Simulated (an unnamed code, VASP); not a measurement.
**One calculation of MoS2, two programs**

```
CELL_PARAMETERS angstrom
3.14066 0.00000 0.00000
-1.57033 2.71989 0.00000
0.00000 0.00000 25.42610
ATOMIC_POSITIONS crystal
S 0.66667 0.33333 0.54451
S 0.66667 0.33333 0.67131
Mo 0.33333 0.66667 0.61085
```

Alike in both runs: task single point; functional PBEsol; k mesh 12 × 12 × 1; occupations gaussian, width 0.04 eV; no spin polarisation.

|  | VASP | unnamed code |
| --- | --- | --- |
| version | VASP 6.6.1 | unnamed code |
| potentials or method | VASP PAW PBE potentials, release 64 (S, Mo_sv), cutoff 400 eV | scalar-relativistic, plane waves, PAW |
| valence electrons in the cell | 26 | 26 |

|  | VASP | unnamed code | unnamed code less VASP |
| --- | --- | --- | --- |
| gap on the k mesh at the Fermi level (eV) | 1.69 | 1.69 | -0.003 |
| least direct gap on the mesh (eV) | 1.90 | 1.89 | -0.004 |
| rms of the force components (eV/Å) | 0.933 | 0.934 | +0.0007 |

VASP's potentials were made for PBE, not for PBEsol, and the unnamed code warns of the same on its side. The unnamed code's warnings: xc potential rough in thin density.

Run times:

- unnamed code: 1.7 s of wall time on 4 threads of an Intel Xeon 6975P-C (Granite Rapids), started by `dft run input.yaml --threads 4 --pin off --max-ram 10240MiB --backend cpu --events-out ev --progress --plain --runs-dir out`.

Each run was timed once on a host shared with other jobs, which can slow it. A time includes anything else that the run computed. The unnamed code was a development build.
